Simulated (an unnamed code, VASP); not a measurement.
# GaN: VASP beside the unnamed code

File INCAR:

```
PREC     = Accurate       # precision mode
ENCUT    = 520            # plane-wave cutoff, eV
EDIFF    = 1E-6           # SCF threshold, eV
ISMEAR   = 0              # smearing method
SIGMA    = 0.04           # smearing width, eV
LREAL    = False          # projectors in reciprocal space
LASPH    = True           # aspherical terms in the spheres
NELM     = 120            # most SCF steps
ALGO     = Normal         # electronic algorithm
ISIF     = 2              # what is computed and relaxed
LWAVE    = False          # write WAVECAR
LCHARG   = False          # write CHGCAR
LDIPOL   = True         
IDIPOL   = 3            
DIPOL    = 0.5 0.5 0.653
GGA      = PE             # functional
NBANDS   = 46             # bands
GGA_COMPAT= False        
NELMDL   = -8
```

KPOINTS

```
Automatic mesh
0
Gamma
  6 6 1
```

POSCAR

```
GaN
1.0
    0.0000000295      6.3082448569      0.0000000000
   -5.4631003141     -3.1541224029      0.0000000000
    0.0000000000      0.0000000000     21.0600000000
Ga N
4 4
Direct
    0.1666666667      0.3333333333      0.6522359865
    0.1657346507      0.8328482654      0.6522250801
    0.6661945189      0.3333195572      0.6528666073
    0.6661793118      0.8337774912      0.6522341837
    0.3328579335      0.1661949746      0.6532766370
    0.3328585724      0.6666525320      0.6509787005
    0.8333189660      0.1671075529      0.6532837194
    0.8324052496      0.6666568131      0.6532776463
```

Input for the unnamed code:

```yaml
crystal:
  lattice:
    - [2.95e-08, 6.3082448569, 0.0]
    - [-5.4631003141, -3.1541224029, 0.0]
    - [0.0, 0.0, 21.06]
  atoms:
    - { symbol: Ga, position: [0.1666666667, 0.3333333333, 0.6522359865] }
    - { symbol: Ga, position: [0.1657346507, 0.8328482654, 0.6522250801] }
    - { symbol: Ga, position: [0.6661945189, 0.3333195572, 0.6528666073] }
    - { symbol: Ga, position: [0.6661793118, 0.8337774912, 0.6522341837] }
    - { symbol: "N", position: [0.3328579335, 0.1661949746, 0.653276637] }
    - { symbol: "N", position: [0.3328585724, 0.666652532, 0.6509787005] }
    - { symbol: "N", position: [0.833318966, 0.1671075529, 0.6532837194] }
    - { symbol: "N", position: [0.8324052496, 0.6666568131, 0.6532776463] }
basis:
  ecutwfc: 420
kpoints:
  mp_grid: { grid: [6, 6, 1] }
hamiltonian:
  xc: pbe
  pseudopotentials: { kind: paw, paw: { folder: soft_1 } }
scf:
  occupations: { method: gaussian, width: 0.04 }
  n_extra_bands: 8
  max_iter: 160
output:
  forces: true
  eigenvalues: true
efield:
  axis: 3
  dipole_correction: true
```

Alike in both runs: task single point; functional PBE; k mesh 6 × 6 × 1; occupations gaussian, width 0.04 eV; no spin polarisation.

```csv
,VASP,unnamed code
version,VASP 6.6.1,unnamed code
potentials or method,"VASP PAW PBE potentials, release 64 (Ga_d, N), cutoff 520 eV","scalar-relativistic, plane waves, PAW"
valence electrons in the cell,72,72
```

|  | VASP | unnamed code | unnamed code less VASP |
| --- | --- | --- | --- |
| gap on the k mesh at the Fermi level (eV) | 2.46 | 2.46 | -0.001 |
| least direct gap on the mesh (eV) | 2.63 | 2.62 | -0.014 |
| rms of the force components (eV/Å) | 0.013 | 0.013 | -0.0001 |

Atom by atom the forces differ by 0.001 eV/Å (rms over components). The functional is the same, so the differences come from potentials, cutoffs and numerics. The unnamed code's warnings: structure snapped to symmetry.

Run times:

|  | VASP | unnamed code |
| --- | --- | --- |
| wall time | not given | 11 s |
| run on | 1 core | 2 threads |
| processor | Intel Xeon 8259CL | AMD EPYC 7R13 (Zen 3) |
| launch command | `mpirun -np 1 vasp_std > vasp.out` | `dft run input.yaml --threads 2 --pin off --max-ram 32768MiB --backend cpu --events-out ev --progress --plain --runs-dir out` |

Each run was timed once on a host shared with other jobs, which can slow it. A run may also have computed things that aren't shown. The unnamed code was a development build.
